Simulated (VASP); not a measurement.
# CrPb (Pm-3m) in VASP: further runs

Runs on CrPb. Level: PBEsol. Tasks: single point.

All numbers are computed with VASP 6.6.1; they aren't measurements. Logs are shortened: lines on timing, memory, paths and dates and some standing lists are left out, and cuts for length are marked.

## Step 1: The cell of the first run

The structure is cubic, space group Pm-3m (No. 221). Conventional cell: a = 3.486 Å, b = 3.486 Å, c = 3.486 Å, α = 90.00°, β = 90.00°, γ = 90.00°. Cr (site symmetry m-3m) has 8 Pb at 3.02 Å and 6 Cr at 3.49 Å within 4.0 Å. Pb (site symmetry m-3m) has 8 Cr at 3.02 Å and 6 Pb at 3.49 Å within 4.0 Å.

## Step 2: Single point, PBEsol, collinear spin, antiferromagnetic start

The input, INCAR:

```
SYSTEM = CrPb
ALGO = Fast
EDIFF = 1E-6
ENCUT = 520
GGA = PS
ISIF = 2
ISMEAR = 0
ISPIN = 2
LASPH = .True.
LCHARG = .True.
LELF = .True.
LMAXMIX = 4
LORBIT = 11
LREAL = .False.
LVHAR = .True.
LWAVE = .False.
MAGMOM = 3 -3 0 0
NBANDS = 38
NELM = 150
PREC = Accurate
SIGMA = 0.1
```

The input, KPOINTS:

```
k-points
0
Gamma
  12 12 6
  0 0 0
```

The input, POSCAR:

```
CrPb
1.0
    3.4858517531      0.0000000000      3.4858517531
    0.0000000000      3.4858517531      3.4858517531
    0.0000000000      0.0000000000      6.9717035062
Cr Pb
2 2
Direct
    0.0000000000      0.0000000000      0.0000000000
    0.0000000000      0.0000000000      0.5000000000
    0.5000000000      0.5000000000      0.7500000000
    0.5000000000      0.5000000000      0.2500000000
```

Potentials or basis: VASP PAW PBE potentials, release 64 (Cr_pv, Pb_d).

On the command line:

```sh
cat potpaw_PBE.64/Cr_pv/POTCAR potpaw_PBE.64/Pb_d/POTCAR > POTCAR
mpirun -np 1 vasp_std > vasp.out
```

OUTCAR:

```text
SYSTEM = CrPb
   EDIFF = 1E-6
   ENCUT = 520
   GGA = PS
   ISIF = 2
   ISMEAR = 0
   ISPIN = 2
   LASPH = .True.
   LORBIT = 11
   LREAL = .False.
   NELM = 150
   PREC = Accurate

 ion  position               nearest neighbor table
   1  0.000  0.000  0.000-   4 3.02   3 3.02   3 3.02   4 3.02   3 3.02   4 3.02   3 3.02   4 3.02

   2  0.000  0.000  0.500-   3 3.02   4 3.02   3 3.02   4 3.02   3 3.02   4 3.02   4 3.02   3 3.02

   3  0.500  0.500  0.750-   1 3.02   2 3.02   1 3.02   2 3.02   1 3.02   2 3.02   2 3.02   1 3.02
                             4 3.49   4 3.49   4 3.49   4 3.49   4 3.49   4 3.49
   4  0.500  0.500  0.250-   2 3.02   1 3.02   1 3.02   2 3.02   1 3.02   2 3.02   1 3.02   2 3.02
                             3 3.49   3 3.49   3 3.49   3 3.49   3 3.49   3 3.49

  LATTYP: Found a face centered cubic cell.
 ALAT       =     6.9717035062

  Lattice vectors:

 A1 = (   3.4858517531,  -3.4858517531,   0.0000000000)
 A2 = (   3.4858517531,   0.0000000000,   3.4858517531)
 A3 = (   0.0000000000,  -3.4858517531,   3.4858517531)

Analysis of symmetry for initial positions (statically):
=====================================================================
 Subroutine PRICEL returns following result:

  LATTYP: Found a simple cubic cell.
 ALAT       =     3.4858517531
[... 12 lines left out ...]
 Subroutine GETGRP returns: Found 48 space group operations
 (whereof 48 operations were pure point group operations)
 out of a pool of 48 trial point group operations.

The static configuration has the point symmetry O_h .

Analysis of symmetry for dynamics (positions and initial velocities):
=====================================================================
 Subroutine PRICEL returns following result:

  LATTYP: Found a simple cubic cell.
 ALAT       =     3.4858517531
[... 12 lines left out ...]
 Subroutine GETGRP returns: Found 48 space group operations
 (whereof 48 operations were pure point group operations)
 out of a pool of 48 trial point group operations.

The dynamic configuration has the point symmetry O_h .

Analysis of structural, dynamic, and magnetic symmetry:
=====================================================================
 Subroutine PRICEL returns following result:

  LATTYP: Found a simple cubic cell.
 ALAT       =     3.4858517531
[... 12 lines left out ...]
 Subroutine GETGRP returns: Found 48 space group operations
 (whereof 48 operations were pure point group operations)
 out of a pool of 48 trial point group operations.

The overall configuration has the point symmetry O_h .

 Subroutine INISYM returns: Found 48 space group operations
 (whereof 48 operations are pure point group operations),
 and found     2 'primitive' translations

[... 123 lines left out ...]
   LEPSILON=     F    determine dielectric tensor
   LRPA    =     F    only Hartree local field effects (RPA)
 spin polarized calculation
 RMM-DIIS sequential band-by-band and
 Gauss-broadening in eV      SIGMA  =   0.10
  energy-cutoff  :      520.00
  volume of cell :       84.71
 maximum number of plane-waves:      2301
 NGX is ok and might be reduce to    40

 number of electron      51.9999998 magnetization      -0.0000000

 number of electron      51.9999998 magnetization       0.0000000

 Free energy of the ion-electron system (eV)
  ---------------------------------------------------
  ext. energy  EPLUGINS =         0.00000000
  ---------------------------------------------------
  free energy    TOTEN  =       -25.98093867 eV

  energy without entropy =      -25.97447015  energy(sigma->0) =      -25.97770441

 E-fermi :   8.4303     XC(G=0): -11.3225

 val. band max:        8.3985846882   @ k =   0.0000   0.0000   0.3333
 cond. band min:       8.4687682948   @ k =   0.5000   0.2500   0.0000
 fundamental gap:      0.0701836066
 Fermi energy:         8.4302944321

 spin component 1

 k-point     1 :       0.0000    0.0000    0.0000
  band No.  band energies     occupation
      1     -35.7570      1.00000
      2     -35.7570      1.00000
      3     -35.7570      1.00000
      4     -32.1755      1.00000
      5     -32.1755      1.00000
      6     -32.1755      1.00000
[... 973 lines left out ...]
     37      16.0579      0.00000
     38      16.8905      0.00000

 [... further k-points ...]

 spin component 2

 k-point     1 :       0.0000    0.0000    0.0000
  band No.  band energies     occupation
      1     -35.7570      1.00000
      2     -35.7570      1.00000
      3     -35.7570      1.00000
      4     -32.1755      1.00000
      5     -32.1755      1.00000
      6     -32.1755      1.00000
[... 973 lines left out ...]
     37      16.0588      0.00000
     38      16.8989      0.00000

 [... further k-points ...]
[... 5 lines left out ...]
  --------------------------------------------------------------------------------------
  -------------------------------------------------------------------------------------
  Total       -0.8393223     -0.8393223     -0.8393223      0.0000000     -0.0000000      0.0000000
  in kB      -15.8738625    -15.8738625    -15.8738625      0.0000000     -0.0000000      0.0000000
  external PRESSURE =     -15.8738625 kB  Pullay stress =       0.0000000 kB

 VOLUME and BASIS-vectors are now :
 -----------------------------------------------------------------------------
  energy-cutoff  :      520.00
  volume of cell :       84.71
      direct lattice vectors                 reciprocal lattice vectors
     3.485851753  0.000000000  3.485851753     0.286873932  0.000000000  0.000000000
     0.000000000  3.485851753  3.485851753     0.000000000  0.286873932  0.000000000
     0.000000000  0.000000000  6.971703506    -0.143436966 -0.143436966  0.143436966

 POSITION                                       TOTAL-FORCE (eV/Angst)
 -----------------------------------------------------------------------------------
      0.00000      0.00000      0.00000         0.000000     -0.000000     -0.000000
      0.00000      0.00000      3.48585        -0.000000      0.000000     -0.000000
      1.74293      1.74293      8.71463         0.000000     -0.000000     -0.000000
      1.74293      1.74293      5.22878         0.000000      0.000000      0.000000
 -----------------------------------------------------------------------------------
    total drift:                               -0.000000      0.000000      0.000000

  FREE ENERGIE OF THE ION-ELECTRON SYSTEM (eV)
  ---------------------------------------------------
  free  energy   TOTEN  =       -25.9809386677 eV

  energy  without entropy=      -25.9744701537  energy(sigma->0) =      -25.97770441

 total charge

# of ion       s       p       d       tot
------------------------------------------
    1        0.231   6.147   4.139  10.518
    2        0.231   6.147   4.139  10.518
    3        1.311   0.961   9.815  12.088
    4        1.311   0.961   9.815  12.088
--------------------------------------------------
tot          3.084  14.217  27.909  45.211

 magnetization (x)

# of ion       s       p       d       tot
------------------------------------------
    1        0.049   0.059   3.566   3.674
    2       -0.049  -0.059  -3.566  -3.674
    3        0.000   0.000   0.000   0.000
    4        0.000   0.000   0.000   0.000
--------------------------------------------------
tot          0.000   0.000   0.000   0.000
```

stdout:

```text
POSCAR found type information on POSCAR CrPb
 POSCAR found :  2 types and       4 ions
 scaLAPACK will be used
 -----------------------------------------------------------------------------
|                                                                             |
|                                                                             |
|     You enforced a specific xc type in the INCAR file but a different       |
|     I HOPE YOU KNOW WHAT YOU ARE DOING!                                     |
|                                                                             |
 -----------------------------------------------------------------------------

 LDA part: xc-table for (Slater+PW92), standard interpolation
 POSCAR, INCAR and KPOINTS ok, starting setup
 FFT: planning ... GRIDC
 FFT: planning ... GRID_SOFT
 FFT: planning ... GRID
 WAVECAR not read
 entering main loop
WARNING in EDDRMM: call to ZHEGV failed, returncode =   6  3     35
```

Run time: 16 min. Hardware: 1 thread of AMD EPYC 7R13 (Zen 3), shared host; peak memory 0.43 GiB.

What came out:

- Free energy: -25.9809 eV
- Pressure: -1.6 GPa
- Band gap on the k mesh: zero (filled and empty bands overlap)
- Net moment: 0.00 μB per cell
- Site moments: Cr +3.67, -3.67; Pb +0.00 μB
- Valence electrons inside the program's atomic spheres: Cr 10.52; Pb 12.09

Levels at points of the mesh, in eV from the Fermi level:
Spin up:
| k point | band 23 | band 24 | band 25 | band 26 | band 27 | band 28 | band 29 | band 30 |
| --- | --- | --- | --- | --- | --- | --- | --- | --- |
| (0.00, 0.00, 0.00) | -1.83 | 0.18 | 0.18 | 0.18 | 1.70 | 1.70 | 1.87 | 1.87 |
| (0.50, 0.00, 0.00) | -1.82 | -1.82 | -1.79 | -0.87 | 0.95 | 1.12 | 1.12 | 1.75 |
| (0.00, 0.00, 0.50) | -1.67 | -1.65 | -1.65 | -1.25 | -0.33 | 1.29 | 1.29 | 1.31 |
Spin down:
```csv
k point,band 24,band 25,band 26,band 27,band 28,band 29
"(0.00, 0.00, 0.00)",0.18,0.18,0.18,1.70,1.70,1.87
"(0.50, 0.00, 0.00)",-1.82,-1.79,-0.87,0.95,1.12,1.12
"(0.00, 0.00, 0.50)",-1.65,-1.65,-1.25,-0.33,1.29,1.29
```

Caveat: the antiferromagnetic order is the one typed at the start, and another may lie lower; the PAW data sets were made with another functional, which shifts forces and pressure a little; spin-orbit coupling is left out, which moves the levels of the heavy elements.

## Step 3: Single point, PBEsol, collinear spin, antiferromagnetic start

This run uses another cell than the first one, of 22.03 Å³/atom.

The input, INCAR:

```
SYSTEM = CrPb
PREC = Accurate
ENCUT = 520
EDIFF = 1E-7
ISMEAR = 0
SIGMA = 0.1
LREAL = .FALSE.
LASPH = .TRUE.
NELM = 150
ALGO = Normal
ISIF = 2
LWAVE = .FALSE.
LCHARG = .FALSE.
ISPIN = 2
MAGMOM = 3 -3 0 0
LORBIT = 11
LMAXMIX = 4
GGA = PS
NBANDS = 38
```

The input, KPOINTS:

```
Automatic mesh
0
G
  12 12 6
  0 0 0
```

The input, POSCAR:

```
CrPb
1.0
    3.5317234840      0.0000000000      3.5317234840
    0.0000000000      3.5317234840      3.5317234840
    0.0000000000      0.0000000000      7.0634469680
Cr Pb
2 2
Direct
    0.0000000000      0.0000000000      0.0000000000
    0.0000000000      0.0000000000      0.5000000000
    0.5000000000      0.5000000000      0.7500000000
    0.5000000000      0.5000000000      0.2500000000
```

Potentials or basis: VASP PAW PBE potentials, release 64 (Cr_pv, Pb_d).

On the command line:

```sh
cat potpaw_PBE.64/Cr_pv/POTCAR potpaw_PBE.64/Pb_d/POTCAR > POTCAR
mpirun -np 1 vasp_std > vasp.out
```

It took 10 min on 1 thread of AMD EPYC 7R13 (Zen 3), shared host; peak memory 0.44 GiB.

It converged, with:

| Item | Value |
| --- | --- |
| Free energy | -25.9266 eV |
| Pressure | -3.6 GPa |
| Band gap on the k mesh | zero (filled and empty bands overlap) |
| Net moment | 0.00 μB per cell |
| Site moments | Cr +3.73, -3.73; Pb +0.00 μB |
| Valence electrons inside the program's atomic spheres | Cr 10.49; Pb 12.06 |

Levels at points of the mesh, in eV from the Fermi level:
Spin up:
```
           k point  band 23  band 24  band 25  band 26  band 27  band 28  band 29  band 30
(0.00, 0.00, 0.00)    -1.75     0.22     0.22     0.22     1.78     1.78     1.84     1.84
(0.50, 0.00, 0.00)    -1.75    -1.75    -1.70    -0.88     0.94     1.23     1.23     1.84
(0.00, 0.00, 0.50)    -1.59    -1.54    -1.54    -1.23    -0.40     1.27     1.27     1.41
```
Spin down:
```
           k point  band 23  band 24  band 25  band 26  band 27  band 28  band 29  band 30
(0.00, 0.00, 0.00)    -1.75     0.22     0.22     0.22     1.78     1.78     1.84     1.84
(0.50, 0.00, 0.00)    -1.75    -1.75    -1.70    -0.88     0.94     1.23     1.23     1.84
(0.00, 0.00, 0.50)    -1.59    -1.54    -1.54    -1.23    -0.40     1.27     1.27     1.41
```

Caveat: the cell stands under tension; the antiferromagnetic order is the one typed at the start, and another may lie lower; the PAW data sets were made with another functional, which shifts forces and pressure a little; spin-orbit coupling is left out, which moves the levels of the heavy elements.

The gap in the log of VASP goes by the Fermi energy; the results here count the filled bands.